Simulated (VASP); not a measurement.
# LiTmH4 (F-43m) in VASP: notebook

LiTmH4 is run at these levels: PBE; tasks: single point.

All numbers are computed with VASP 6.6.1; they aren't measurements. Logs are shortened: lines on timing, memory, paths and dates and some standing lists are left out, and cuts for length are marked.

## 1. The cell of the first run

Symmetry: F-43m, No. 216, cubic system. The conventional cell has a = 5.842 Å, b = 5.842 Å, c = 5.842 Å, α = 90.00°, β = 90.00°, γ = 90.00°. Li (site symmetry -43m) has 12 H at 2.43 Å and 4 Tm at 2.53 Å within 3.2 Å. Tm (site symmetry -43m) has 12 H at 2.42 Å and 4 Li at 2.53 Å within 3.2 Å. H (site symmetry 3m) has 6 H at 2.04 to 2.09 Å and 3 Tm at 2.42 Å and 3 Li at 2.43 Å within 2.7 Å.

## 2. Single point, PBE

The input, INCAR:

```
ALGO = Normal ; EDIFF = 1E-6
ENCUT = 750 ; GGA = PE
GGA_COMPAT = False ; ISIF = 2
ISMEAR = 0 ; LASPH = True
LCHARG = False ; LMAXMIX = 6
LREAL = False ; LWAVE = False
NBANDS = 24 ; NELM = 200
PREC = Accurate ; SIGMA = 0.15
```

The input, KPOINTS:

```
k-points
0
Gamma
  3 3 3
```

The input, POSCAR:

```
LiTmH4
1.0
    0.0000000000      2.9212018025      2.9212018025
    2.9212018025      0.0000000000      2.9212018025
    2.9212018025      2.9212018025      0.0000000000
Li Tm H
1 1 4
Direct
    0.0000000000      0.0000000000      0.0000000000
    0.2500000000      0.2500000000      0.2500000000
    0.1301594169      0.6232801944      0.6232801944
    0.6232801944      0.6232801944      0.6232801944
    0.6232801944      0.6232801944      0.1301594169
    0.6232801944      0.1301594169      0.6232801944
```

Potentials or basis: VASP PAW PBE potentials, release 64 (Li_sv, Tm, H).

On the command line:

```console
> cat potpaw_PBE.64/Li_sv/POTCAR potpaw_PBE.64/Tm/POTCAR potpaw_PBE.64/H/POTCAR > POTCAR
> mpirun -np 1 vasp_std > vasp.out
```

OUTCAR:

```text
EDIFF = 1E-6
   ENCUT = 750
   GGA = PE
   ISIF = 2
   ISMEAR = 0
   LASPH = True
   LREAL = False
   NELM = 200
   PREC = Accurate

 ion  position               nearest neighbor table
   1  0.000  0.000  0.000-   2 2.53   2 2.53   2 2.53   2 2.53
   2  0.250  0.250  0.250-   1 2.53   1 2.53   1 2.53   1 2.53
   3  0.130  0.623  0.623-
   4  0.623  0.623  0.623-
   5  0.623  0.623  0.130-
   6  0.623  0.130  0.623-

  LATTYP: Found a face centered cubic cell.
 ALAT       =     5.8424036050

  Lattice vectors:

 A1 = (   0.0000000000,   2.9212018025,   2.9212018025)
 A2 = (   2.9212018025,   0.0000000000,   2.9212018025)
 A3 = (   2.9212018025,   2.9212018025,   0.0000000000)

Analysis of symmetry for initial positions (statically):
=====================================================================
 Subroutine PRICEL returns:
 Original cell was already a primitive cell.

 Routine SETGRP: Setting up the symmetry group for a
 face centered cubic supercell.

 Subroutine GETGRP returns: Found 24 space group operations
 (whereof 24 operations were pure point group operations)
 out of a pool of 48 trial point group operations.

The static configuration has the point symmetry T_d .

Analysis of symmetry for dynamics (positions and initial velocities):
=====================================================================
 Subroutine PRICEL returns:
 Original cell was already a primitive cell.

 Routine SETGRP: Setting up the symmetry group for a
 face centered cubic supercell.

 Subroutine GETGRP returns: Found 24 space group operations
 (whereof 24 operations were pure point group operations)
 out of a pool of 48 trial point group operations.

The dynamic configuration has the point symmetry T_d .

 Subroutine INISYM returns: Found 24 space group operations
 (whereof 24 operations are pure point group operations),
 and found     1 'primitive' translations

----------------------------------------------------------------------------------------

                                     Primitive cell

  volume of cell :      49.8557

  direct lattice vectors                    reciprocal lattice vectors
     0.000000000  2.921201803  2.921201803    -0.171162430  0.171162430  0.171162430
     2.921201803  0.000000000  2.921201803     0.171162430 -0.171162430  0.171162430
     2.921201803  2.921201803  0.000000000     0.171162430  0.171162430 -0.171162430

  length of vectors
     4.131203208  4.131203208  4.131203208     0.296462026  0.296462026  0.296462026

  position of ions in fractional coordinates (direct lattice)
     0.000000000  0.000000000  0.000000000
     0.250000000  0.250000000  0.250000000
     0.130159417  0.623280194  0.623280194
     0.623280194  0.623280194  0.623280194
     0.623280194  0.623280194  0.130159417
     0.623280194  0.130159417  0.623280194

  ion indices of the primitive-cell ions
   primitive index   ion index
                 1           1
                 2           2
                 3           3
                 4           4
                 5           5
                 6           6

----------------------------------------------------------------------------------------

 KPOINTS: k-points

Automatic generation of k-mesh.
 Grid dimensions read from file:
 generate k-points for:    3    3    3

 Generating k-lattice:

  Cartesian coordinates                     Fractional coordinates (reciprocal lattice)
    -0.057054143  0.057054143  0.057054143     0.333333333  0.000000000  0.000000000
     0.057054143 -0.057054143  0.057054143     0.000000000  0.333333333  0.000000000
     0.057054143  0.057054143 -0.057054143     0.000000000  0.000000000  0.333333333

  Length of vectors
     0.098820675  0.098820675  0.098820675

  Shift w.r.t. Gamma in fractional coordinates (k-lattice)
     0.000000000  0.000000000  0.000000000

 Subroutine IBZKPT returns following result:
 ===========================================

 Found      4 irreducible k-points:

 Following reciprocal coordinates:
            Coordinates               Weight
  0.000000  0.000000  0.000000      1.000000
  0.333333  0.000000  0.000000      8.000000
  0.333333  0.333333  0.000000      6.000000
 -0.333333  0.333333  0.000000     12.000000
   k-points           NKPTS =      4   k-points in BZ     NKDIM =      4   number of bands    NBANDS=     24
   number of dos      NEDOS =    301   number of ions     NIONS =      6
   total plane-waves  NPLWV =  64000
   dimension x,y,z NGX =    40 NGY =   40 NGZ =   40
   dimension x,y,z NGXF=    80 NGYF=   80 NGZF=   80
   ions per type =               1   1   4
   NGX,Y,Z   is equivalent  to a cutoff of  16.10, 16.10, 16.10 a.u.
   NGXF,Y,Z  is equivalent  to a cutoff of  32.19, 32.19, 32.19 a.u.
 SYSTEM =  unknown system
   PREC   = accura    normal or accurate (medium, high low for compatibility)
   ISTART =      0    job   : 0-new  1-cont  2-samecut
   ICHARG =      2    charge: 1-file 2-atom 10-const
   ISPIN  =      1    spin polarized calculation?
   LNONCOLLINEAR =      F non collinear calculations
   LSORBIT =      F    spin-orbit coupling
   LASPH  =      T    aspherical Exc in radial PAW
   ENCUT  =  750.0 eV  55.12 Ry    7.42 a.u.   9.22  9.22  9.22*2*pi/ulx,y,z
   NELM   =    200;   NELMIN=  2; NELMDL= -5     # of ELM steps
   EDIFF  = 0.1E-05   stopping-criterion for ELM
   LREAL  =      F    real-space projection
   EDIFFG = 0.1E-04   stopping-criterion for IOM
   NSW    =      0    number of steps for IOM
   IBRION =     -1    ionic relax: 0-MD 1-quasi-New 2-CG
   NFREE  =      0    steps in history (QN), initial steepest desc. (CG)
   ISIF   =      2    stress and relaxation
   ISYM   =      2    0-nonsym 1-usesym 2-fastsym
   POTIM  = 0.5000    time-step for ionic-motion
   TEBEG  =    0.0;   TEEND  =   0.0 temperature during run
   PSTRESS=    0.0 pullay stress
   NELECT =      30.0000    total number of electrons
   NUPDOWN=      -1.0000    fix difference up-down
   EMIN   =  10.00;   EMAX   =-10.00  energy-range for DOS
   EFERMI =   0.00;   METHOD = LEGACY
   ISMEAR =     0;   SIGMA  =   0.15  broadening in eV -4-tet -1-fermi 0-gaus
   EFERMI_NEDOS =   21; number of points for ismear=-14 and -15
   IALGO  =     38    algorithm
   IMIX   =      4    mixing-type and parameters
     AMIX     =   0.40;   BMIX     =  1.00
     AMIX_MAG =   1.60;   BMIX_MAG =  1.00
  volume/ion in A,a.u.               =       8.31        56.07
  Fermi-wavevector in a.u.,A,eV,Ry     =   1.382113  2.611816 25.990360  1.910238
  Thomas-Fermi vector in A             =   2.506835
   LORBIT       =      0    0 simple, 1 ext, 2 COOP (PROOUT), +10 PAW based schemes
   GGA     = PE    functional components
   LHFCALC =     F    Hartree Fock is set to
   AEXX    =    0.0000 exact exchange contribution
   IVDW    =     0    specifies the selected vdW correction
   LEPSILON=     F    determine dielectric tensor
   LRPA    =     F    only Hartree local field effects (RPA)
 non-spin polarized calculation
 Gauss-broadening in eV      SIGMA  =   0.15
  energy-cutoff  :      750.00
  volume of cell :       49.86
 maximum number of plane-waves:      2357
 NGX is ok and might be reduce to    40
   NGX = 19   NGY = 19   NGZ = 19

 number of electron      29.9999998 magnetization

 Free energy of the ion-electron system (eV)
  ---------------------------------------------------
  ext. energy  EPLUGINS =         0.00000000
  ---------------------------------------------------
  free energy    TOTEN  =       -17.05937090 eV

  energy without entropy =      -16.94582748  energy(sigma->0) =      -17.00259919

 E-fermi :   1.6220     XC(G=0): -10.3739

 val. band max:        1.6103025374   @ k =   0.0000   0.0000   0.0000
 cond. band min:       1.6874954504   @ k =  -0.3333   0.3333   0.0000
 fundamental gap:      0.0771929130
 Fermi energy:         1.6219501059

 k-point     1 :       0.0000    0.0000    0.0000
  band No.  band energies     occupation
      1     -47.8026      2.00000
      2     -45.4241      2.00000
      3     -21.0636      2.00000
      4     -21.0636      2.00000
      5     -21.0636      2.00000
      6      -6.4285      2.00000
      7       0.9875      2.00000
      8       0.9875      2.00000
      9       0.9875      2.00000
     10       1.2835      1.99858
     11       1.4179      1.94564
     12       1.4179      1.94564
     13       1.4179      1.94564
     14       1.6103      1.08745
     15       1.6103      1.08744
     16       1.6103      1.08744
     17       5.2880      0.00000
     18       5.2880      0.00000
     19       5.2880      0.00000
     20       5.5925      0.00000
     21       5.5925      0.00000
     22       8.9169      0.00000
     23      10.8129      0.00000
     24      14.1885      0.00000

 k-point     2 :       0.3333    0.0000    0.0000
  band No.  band energies     occupation
      1     -47.7942      2.00000
      2     -45.4305      2.00000
      3     -21.1852      2.00000
      4     -21.0808      2.00000
      5     -21.0808      2.00000
      6      -5.0422      2.00000
      7      -1.1217      2.00000
      8       0.7858      2.00000
      9       0.7858      2.00000
     10       1.2970      1.99781
     11       1.3425      1.99159
     12       1.3425      1.99159
     13       1.3859      1.97395
     14       1.4198      1.94334
     15       1.5289      1.61974
     16       1.5289      1.61974
     17       4.8227      0.00000
     18       4.8227      0.00000
     19       5.8172      0.00000
     20       7.8001      0.00000
     21       8.7164      0.00000
     22       8.7164      0.00000
     23      11.1395      0.00000
     24      11.1395      0.00000

 k-point     3 :       0.3333    0.3333    0.0000
  band No.  band energies     occupation
      1     -47.7914      2.00000
      2     -45.4327      2.00000
      3     -21.1703      2.00000
      4     -21.1123      2.00000
      5     -21.1123      2.00000
      6      -4.7097      2.00000
      7      -1.4934      2.00000
      8       0.8354      2.00000
      9       0.8354      2.00000
     10       1.3281      1.99441
     11       1.3651      1.98454
     12       1.3651      1.98454
     13       1.3672      1.98370
     14       1.4008      1.96295
     15       1.8711      0.01880
     16       1.8711      0.01880
     17       2.7608      0.00000
     18       6.6627      0.00000
     19       6.8556      0.00000
     20       7.2677      0.00000
     21       7.2677      0.00000
     22      10.1439      0.00000
     23      10.3831      0.00000
     24      10.3831      0.00000

 k-point     4 :      -0.3333    0.3333    0.0000
  band No.  band energies     occupation
      1     -47.7885      2.00000
      2     -45.4348      2.00000
      3     -21.1872      2.00000
      4     -21.1541      2.00000
      5     -21.1053      2.00000
      6      -3.4770      2.00000
      7      -2.5030      2.00000
      8       0.0346      2.00000
      9       0.7782      2.00000
     10       1.3333      1.99350
     11       1.3429      1.99149
     12       1.3812      1.97676
     13       1.3933      1.96893
     14       1.3937      1.96856
     15       1.4438      1.90697
     16       1.6875      0.53660
     17       4.2176      0.00000
     18       5.3780      0.00000
     19       6.9725      0.00000
     20       7.5151      0.00000
     21       8.7377      0.00000
     22       9.2152      0.00000
     23      10.4668      0.00000
     24      11.3641      0.00000

------------------------ aborting loop because EDIFF is reached ----------------------------------------

  FORCE on cell =-STRESS in cart. coord.  units (eV):
  Direction    XX          YY          ZZ          XY          YZ          ZX
  --------------------------------------------------------------------------------------
  -------------------------------------------------------------------------------------
  Total        0.0753481      0.0753481      0.0753481      0.0000000      0.0000000     -0.0000000
  in kB        2.4214087      2.4214087      2.4214087      0.0000000      0.0000000     -0.0000000
  external PRESSURE =       2.4214087 kB  Pullay stress =       0.0000000 kB

 VOLUME and BASIS-vectors are now :
 -----------------------------------------------------------------------------
  energy-cutoff  :      750.00
  volume of cell :       49.86
      direct lattice vectors                 reciprocal lattice vectors
     0.000000000  2.921201803  2.921201803    -0.171162430  0.171162430  0.171162430
     2.921201803  0.000000000  2.921201803     0.171162430 -0.171162430  0.171162430
     2.921201803  2.921201803  0.000000000     0.171162430  0.171162430 -0.171162430

 POSITION                                       TOTAL-FORCE (eV/Angst)
 -----------------------------------------------------------------------------------
      0.00000      0.00000      0.00000        -0.000000     -0.000000     -0.000000
      1.46060      1.46060      1.46060        -0.000000     -0.000000     -0.000000
      3.64145      2.20095      2.20095         0.004728     -0.004728     -0.004728
      3.64145      3.64145      3.64145         0.004728      0.004728      0.004728
      2.20095      2.20095      3.64145        -0.004728     -0.004728      0.004728
      2.20095      3.64145      2.20095        -0.004728      0.004728     -0.004728
 -----------------------------------------------------------------------------------
    total drift:                               -0.000000     -0.000000      0.000000

  FREE ENERGIE OF THE ION-ELECTRON SYSTEM (eV)
  ---------------------------------------------------
  free  energy   TOTEN  =       -17.0593709047 eV

  energy  without entropy=      -16.9458274762  energy(sigma->0) =      -17.00259919
```

Wall time 44 s (1 thread of Intel Xeon Platinum 8488C (Sapphire Rapids), shared host); peak memory 0.25 GiB.

Results:

- Free energy: -17.0594 eV
- Pressure: 0.2 GPa
- Largest force: 0.008 eV/Å
- Band gap on the k mesh: zero (band 15 reaches 1.87 eV, above the bottom of band 16 at 1.53 eV)

Forces in eV/Å, atoms in the order of the input:
```
Li   0.000  0.000  0.000
Tm   0.000  0.000  0.000
H    0.005 -0.005 -0.005
H    0.005  0.005  0.005
H   -0.005 -0.005  0.005
H   -0.005  0.005 -0.005
```

Levels at points of the mesh, in eV from the Fermi level:
```tsv
k point	band 11	band 12	band 13	band 14	band 15	band 16	band 17	band 18	band 19	band 20
(0.00, 0.00, 0.00)	-0.20	-0.20	-0.20	-0.01	-0.01	-0.01	3.67	3.67	3.67	3.97
```

Caveat: the k points lie up to 0.62 Å⁻¹ apart; spin-orbit coupling is left out, which moves the levels of the heavy elements; without U or exact exchange the f levels are misplaced, which can close gaps and shift moments and volumes. Spin polarisation is off, so any magnetic state and its effect on volume and gap are missing.

(Continued in part 2 of 2.)
